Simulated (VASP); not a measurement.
# Re (P6_3/mmc) in VASP: single point with PBEsol+D4

Aim: the single point of Re with PBEsol+D4.

All numbers are computed with VASP 6.6.1; they aren't measurements. Logs are shortened: lines on timing, memory, paths and dates and some standing lists are left out, and cuts for length are marked.

**1. The cell of the first run**

It takes space group P6_3/mmc (No. 194, hexagonal). The conventional cell has a = 2.741 Å, b = 2.741 Å, c = 4.428 Å, α = 90.00°, β = 90.00°, γ = 120.00°. Within 3.6 Å of Re (site symmetry -6m2) lie 12 Re at 2.72 to 2.74 Å.

**2. Single point, PBEsol+D4**

Input file INCAR:

```
PREC = Accurate
ENCUT = 600
EDIFF = 1E-6
ISMEAR = 0
SIGMA = 0.1
LREAL = F
LASPH = T
NELM = 120
ALGO = Normal
ISIF = 2
LWAVE = F
LCHARG = F
GGA = PS
IVDW = 13
NBANDS = 14
GGA_COMPAT = F
```

Input file KPOINTS:

```
regular mesh
0
Gamma
  18 18 10
```

Input file POSCAR:

```
Re
1.0
    2.7408043504      0.0000000000      0.0000000000
   -1.3704021752      2.3736061942      0.0000000000
    0.0000000000      0.0000000000      4.4278531203
Re
2
Direct
    0.3333333333      0.6666666667      0.2500000000
    0.6666666667      0.3333333333      0.7500000000
```

Potentials or basis: VASP PAW PBE potentials, release 64 (Re).

Started as:

```bash
cat potpaw_PBE.64/Re/POTCAR > POTCAR
mpirun -np 1 vasp_std > vasp.out
```

OUTCAR:

```text
PREC = Accurate
   ENCUT = 600
   EDIFF = 1E-6
   ISMEAR = 0
   LREAL = F
   LASPH = T
   NELM = 120
   ISIF = 2
   GGA = PS
   IVDW = 13

 ion  position               nearest neighbor table
   1  0.333  0.667  0.250-   2 2.72   2 2.72   2 2.72   2 2.72   2 2.72   2 2.72
   2  0.667  0.333  0.750-   1 2.72   1 2.72   1 2.72   1 2.72   1 2.72   1 2.72

  LATTYP: Found a hexagonal cell.
 ALAT       =     2.7408043504
 C/A-ratio  =     1.6155305356

  Lattice vectors:

 A1 = (   2.7408043504,   0.0000000000,   0.0000000000)
 A2 = (  -1.3704021752,   2.3736061942,   0.0000000000)
 A3 = (   0.0000000000,   0.0000000000,   4.4278531203)

Analysis of symmetry for initial positions (statically):
=====================================================================
 Subroutine PRICEL returns:
 Original cell was already a primitive cell.

 Routine SETGRP: Setting up the symmetry group for a
 hexagonal supercell.

 Subroutine GETGRP returns: Found 24 space group operations
 (whereof 12 operations were pure point group operations)
 out of a pool of 24 trial point group operations.

The static configuration has the point symmetry D_3d.
 The point group associated with its full space group is D_6h.

Analysis of symmetry for dynamics (positions and initial velocities):
=====================================================================
 Subroutine PRICEL returns:
 Original cell was already a primitive cell.

 Routine SETGRP: Setting up the symmetry group for a
 hexagonal supercell.

 Subroutine GETGRP returns: Found 24 space group operations
 (whereof 12 operations were pure point group operations)
 out of a pool of 24 trial point group operations.

The dynamic configuration has the point symmetry D_3d.
 The point group associated with its full space group is D_6h.

 Subroutine INISYM returns: Found 24 space group operations
 (whereof 12 operations are pure point group operations),
 and found     1 'primitive' translations

----------------------------------------------------------------------------------------

                                     Primitive cell

  volume of cell :      28.8058

  direct lattice vectors                    reciprocal lattice vectors
     2.740804350  0.000000000  0.000000000     0.364856397  0.210649939  0.000000000
    -1.370402175  2.373606194  0.000000000     0.000000000  0.421299878  0.000000000
     0.000000000  0.000000000  4.427853120     0.000000000  0.000000000  0.225843083

  length of vectors
     2.740804350  2.740804350  4.427853120     0.421299878  0.421299878  0.225843083

  position of ions in fractional coordinates (direct lattice)
     0.333333333  0.666666667  0.250000000
     0.666666667  0.333333333  0.750000000

  ion indices of the primitive-cell ions
   primitive index   ion index
                 1           1
                 2           2

----------------------------------------------------------------------------------------

 KPOINTS: regular mesh

Automatic generation of k-mesh.
 Grid dimensions read from file:
 generate k-points for:   18   18   10

 Generating k-lattice:

  Cartesian coordinates                     Fractional coordinates (reciprocal lattice)
     0.020269800  0.011702774  0.000000000     0.055555556 -0.000000000  0.000000000
     0.000000000  0.023405549  0.000000000     0.000000000  0.055555556  0.000000000
     0.000000000  0.000000000  0.022584308     0.000000000  0.000000000  0.100000000

  Length of vectors
     0.023405549  0.023405549  0.022584308

  Shift w.r.t. Gamma in fractional coordinates (k-lattice)
     0.000000000  0.000000000  0.000000000

 Subroutine IBZKPT returns following result:
 ===========================================

 Found    222 irreducible k-points:

 Following reciprocal coordinates:
            Coordinates               Weight
  0.000000  0.000000  0.000000      1.000000
  0.055556 -0.000000  0.000000      6.000000
  0.111111 -0.000000  0.000000      6.000000
  0.166667  0.000000  0.000000      6.000000
  0.222222  0.000000  0.000000      6.000000
  0.277778  0.000000  0.000000      6.000000
[... 16 lines left out ...]
  0.333333  0.111111  0.000000     12.000000
  0.388889  0.111111  0.000000     12.000000
 [... further k-points ...]
   k-points           NKPTS =    222   k-points in BZ     NKDIM =    222   number of bands    NBANDS=     14
   number of dos      NEDOS =    301   number of ions     NIONS =      2
   total plane-waves  NPLWV =  20736
   dimension x,y,z NGX =    24 NGY =   24 NGZ =   36
   dimension x,y,z NGXF=    48 NGYF=   48 NGZF=   72
   ions per type =               2
   NGX,Y,Z   is equivalent  to a cutoff of  14.56, 14.56, 13.52 a.u.
   NGXF,Y,Z  is equivalent  to a cutoff of  29.11, 29.11, 27.03 a.u.
 SYSTEM =  unknown system
   PREC   = accura    normal or accurate (medium, high low for compatibility)
   ISTART =      0    job   : 0-new  1-cont  2-samecut
   ICHARG =      2    charge: 1-file 2-atom 10-const
   ISPIN  =      1    spin polarized calculation?
   LNONCOLLINEAR =      F non collinear calculations
   LSORBIT =      F    spin-orbit coupling
   LASPH  =      T    aspherical Exc in radial PAW
   ENCUT  =  600.0 eV  44.10 Ry    6.64 a.u.   5.47  5.47  8.84*2*pi/ulx,y,z
   NELM   =    120;   NELMIN=  2; NELMDL= -5     # of ELM steps
   EDIFF  = 0.1E-05   stopping-criterion for ELM
   LREAL  =      F    real-space projection
   EDIFFG = 0.1E-04   stopping-criterion for IOM
   NSW    =      0    number of steps for IOM
   IBRION =     -1    ionic relax: 0-MD 1-quasi-New 2-CG
   NFREE  =      0    steps in history (QN), initial steepest desc. (CG)
   ISIF   =      2    stress and relaxation
   ISYM   =      2    0-nonsym 1-usesym 2-fastsym
   POTIM  = 0.5000    time-step for ionic-motion
   TEBEG  =    0.0;   TEEND  =   0.0 temperature during run
   PSTRESS=    0.0 pullay stress
   NELECT =      14.0000    total number of electrons
   NUPDOWN=      -1.0000    fix difference up-down
   EMIN   =  10.00;   EMAX   =-10.00  energy-range for DOS
   EFERMI =   0.00;   METHOD = LEGACY
   ISMEAR =     0;   SIGMA  =   0.10  broadening in eV -4-tet -1-fermi 0-gaus
   EFERMI_NEDOS =   21; number of points for ismear=-14 and -15
   IALGO  =     38    algorithm
   IMIX   =      4    mixing-type and parameters
     AMIX     =   0.40;   BMIX     =  1.00
     AMIX_MAG =   1.60;   BMIX_MAG =  1.00
  volume/ion in A,a.u.               =      14.40        97.20
  Fermi-wavevector in a.u.,A,eV,Ry     =   1.287135  2.432333 22.541008  1.656717
  Thomas-Fermi vector in A             =   2.419168
   LORBIT       =      0    0 simple, 1 ext, 2 COOP (PROOUT), +10 PAW based schemes
   GGA     = PS    functional components
   LHFCALC =     F    Hartree Fock is set to
   AEXX    =    0.0000 exact exchange contribution
   IVDW    =    13    specifies the selected vdW correction
   LEPSILON=     F    determine dielectric tensor
   LRPA    =     F    only Hartree local field effects (RPA)
 non-spin polarized calculation
 Gauss-broadening in eV      SIGMA  =   0.10
  energy-cutoff  :      600.00
  volume of cell :       28.81
 maximum number of plane-waves:       989
 NGX is ok and might be reduce to    24

 number of electron      14.0000000 magnetization

 Free energy of the ion-electron system (eV)
  ---------------------------------------------------
  ext. energy  EPLUGINS =         0.00000000
  ---------------------------------------------------
  free energy    TOTEN  =       -26.73779573 eV

  energy without entropy =      -26.72976083  energy(sigma->0) =      -26.73377828

 E-fermi :   7.9677     XC(G=0): -13.9364

 val. band max:        7.9613877380   @ k =   0.3889   0.2222   0.3000
 cond. band min:       7.9696352193   @ k =   0.2778   0.0000   0.5000
 fundamental gap:      0.0082474813
 Fermi energy:         7.9676771293

 k-point     1 :       0.0000    0.0000    0.0000
  band No.  band energies     occupation
      1      -2.0626      2.00000
      2       1.1821      2.00000
      3       6.3396      2.00000
      4       6.3411      2.00000
      5       6.3411      2.00000
      6       7.2092      2.00000
      7       7.2092      2.00000
      8       8.1745      0.00345
      9       8.1745      0.00345
     10       8.6388      0.00000
     11      11.4541      0.00000
     12      11.4541      0.00000
     13      18.2649      0.00000
     14      22.1855      0.00000

 k-point     2 :       0.0556   -0.0000    0.0000
  band No.  band energies     occupation
      1      -1.9322      2.00000
      2       1.3054      2.00000
      3       5.9622      2.00000
      4       6.4610      2.00000
      5       6.6740      2.00000
      6       7.1138      2.00000
      7       7.3226      2.00000
      8       7.9122      1.56770
      9       8.0710      0.14398
     10       8.3004      0.00000
     11      11.5255      0.00000
     12      12.0592      0.00000
     13      18.2629      0.00000
     14      22.4797      0.00000

 k-point     3 :       0.1111   -0.0000    0.0000
  band No.  band energies     occupation
      1      -1.5526      2.00000
      2       1.6519      2.00000
      3       5.5210      2.00000
      4       6.8004      2.00000
      5       6.8164      2.00000
      6       6.9718      2.00000
      7       7.0960      2.00000
      8       7.6582      1.99999
      9       7.7996      1.98255
     10       8.0408      0.30077
     11      11.7035      0.00000
     12      13.2849      0.00000
     13      18.2232      0.00000
     14      23.2950      0.00000
[... 324 lines left out ...]
 k-point    23 :       0.3333    0.1111    0.0000
  band No.  band energies     occupation
      1       2.0686      2.00000
      2       2.5288      2.00000
      3       2.9632      2.00000
      4       5.2182      2.00000
      5       5.8502      2.00000
      6       6.8006      2.00000
      7       6.9908      2.00000
      8      10.3248      0.00000
      9      11.4113      0.00000
     10      12.1933      0.00000
     11      12.7874      0.00000
     12      17.7589      0.00000
     13      18.4006      0.00000
     14      20.4721      0.00000

 k-point    24 :       0.3889    0.1111    0.0000
  band No.  band energies     occupation
      1       2.2516      2.00000
      2       2.3819      2.00000
      3       2.6853      2.00000
      4       5.6587      2.00000
      5       5.8215      2.00000
      6       6.5661      2.00000
      7       7.3385      2.00000
      8      11.2921      0.00000
      9      11.9146      0.00000
     10      12.2138      0.00000
     11      13.8153      0.00000
     12      16.6384      0.00000
     13      18.3916      0.00000
     14      19.4308      0.00000

 [... further k-points ...]

------------------------ aborting loop because EDIFF is reached ----------------------------------------

  DFT-D4 for vdW energy calculation

  Edisp (eV):   -0.83901

  FORCE on cell =-STRESS in cart. coord.  units (eV):
  Direction    XX          YY          ZZ          XY          YZ          ZX
  --------------------------------------------------------------------------------------
  -------------------------------------------------------------------------------------
  Total       0.03753     0.03753     0.01883     0.00000     0.00000     0.00000
  in kB       2.08725     2.08725     1.04750     0.00000     0.00000     0.00000
  external pressure =        1.74 kB  Pullay stress =        0.00 kB

 VOLUME and BASIS-vectors are now :
 -----------------------------------------------------------------------------
  energy-cutoff  :      600.00
  volume of cell :       28.81
      direct lattice vectors                 reciprocal lattice vectors
     2.740804350  0.000000000  0.000000000     0.364856397  0.210649939  0.000000000
    -1.370402175  2.373606194  0.000000000     0.000000000  0.421299878  0.000000000
     0.000000000  0.000000000  4.427853120     0.000000000  0.000000000  0.225843083

 POSITION                                       TOTAL-FORCE (eV/Angst)
 -----------------------------------------------------------------------------------
     -0.00000      1.58240      1.10696         0.000000     -0.000000      0.000000
      1.37040      0.79120      3.32089        -0.000000      0.000000      0.000000
 -----------------------------------------------------------------------------------
    total drift:                               -0.000000      0.000000     -0.000000

  FREE ENERGIE OF THE ION-ELECTRON SYSTEM (eV)
  ---------------------------------------------------
  free  energy   TOTEN  =       -27.5768099507 eV

  energy  without entropy=      -27.5687750508  energy(sigma->0) =      -27.57279250
```

Wall time 74 s (1 thread of Intel Xeon (Emerald Rapids), shared host); peak memory 0.23 GiB.

What came out:

```
Free energy                : -27.5768 eV
Pressure                   : 0.2 GPa
Band gap on the k mesh     : zero (bands 7 and 8 overlap by 3.30 eV)
Dispersion energy per atom : -0.420 eV
```

Stress tensor (GPa, compression positive):
```
0.21 0.00 0.00
0.00 0.21 0.00
0.00 0.00 0.10
```

Caveat: the PAW data sets were made with another functional, which shifts forces and pressure a little; spin-orbit coupling is left out, which moves the levels of the heavy elements.
